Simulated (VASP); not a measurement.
Pt:

```
Pt
1.0
     0.00000    1.96090    1.96090
     1.96090    0.00000    1.96090
     1.96090    1.96090    0.00000
Pt
1
Direct
  0.00000 0.00000 0.00000
```

| Property | Result |
| --- | --- |
| Program | VASP 6.6.1 |
| Task | relaxation of volume and atoms at fixed shape |
| Functional | PBE |
| Potentials or basis | VASP PAW PBE potentials, release 64 (Pt) |
| Cutoff | 500 eV |
| k mesh | 11 × 11 × 11 |
| Occupations | methfessel-paxton, width 0.1 eV |
| Spin | no spin polarisation |

At the start: pressure 9.1 GPa; volume 15.08 Å³/atom.

Problem. Where does the relaxation end?

Solution. Over 4 steps the energy falls by 13.9 meV/atom and the volume is 15.59 Å³/atom (+3.4 %); space group Fm-3m (No. 225, to 0.1 Å) before and after.

Step by step:
```tsv
step	energy change (eV)	largest force (eV/Å)	pressure (GPa)	volume (Å³)
1	0.0000	0.0000	9.11	15.08
2	0.0724	0.0000	-17.37	17.03
3	-0.0139	0.0000	-0.27	15.61
4	-0.0139	0.0000	-0.03	15.59
```

Final structure:
```
CELL_PARAMETERS angstrom
0.00000 1.98275 1.98275
1.98275 0.00000 1.98275
1.98275 1.98275 0.00000
ATOMIC_POSITIONS crystal
Pt 0.00000 0.00000 0.00000
```

Run time: the PBE cell relaxation behind this needed 16 s on one MPI rank of Intel Xeon 8481C. The command was `mpirun -np 1 vasp_std > vasp.out`. The host was shared with other jobs, which can slow a run.
